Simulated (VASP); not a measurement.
A run of VASP 6.6.1:

File INCAR:

```
ALGO = Normal
EDIFF = 1E-6
ENCUT = 600
GGA = PE
GGA_COMPAT = F
ISIF = 2
ISMEAR = 0
LASPH = T
LCHARG = T
LELF = T
LREAL = F
LVHAR = T
LWAVE = F
NBANDS = 35
NELM = 120
PREC = Accurate
SIGMA = 0.2
```

File KPOINTS:

```
k-points
0
Gamma
  4 4 3
```

File POSCAR:

```
HfB3N
1.0
    2.0137711489     -4.4640187241      0.0000000000
    2.0137711489      4.4640187241      0.0000000000
    0.0000000000      0.0000000000      6.0381504382
Hf B N
2 6 2
Direct
    0.5000000000      0.5000000000      0.0000000000
    0.5000000000      0.5000000000      0.5000000000
    0.0000000000      0.5000000000      0.0000000000
    0.0000000000      0.5000000000      0.5000000000
    0.5000000000      0.0000000000      0.5000000000
    0.5000000000      0.0000000000      0.0000000000
    0.2538315834      0.7461684166      0.2500000000
    0.7461684166      0.2538315834      0.7500000000
    0.0000000000      0.0000000000      0.0000000000
    0.0000000000      0.0000000000      0.5000000000
```

Potentials or basis: VASP PAW PBE potentials, release 64 (Hf_pv, B, N).

Run with:

```console
$ cat potpaw_PBE.64/Hf_pv/POTCAR potpaw_PBE.64/B/POTCAR potpaw_PBE.64/N/POTCAR > POTCAR
$ mpirun -np 1 vasp_std > vasp.out
```

Hardware: 1 thread of Intel Xeon 8481C, on a shared host.

How long does it take, and how much memory?

It took 85 s on 1 thread of Intel Xeon 8481C (shared host), peak memory 0.29 GiB. Counts: scf iterations 16, k points 14.
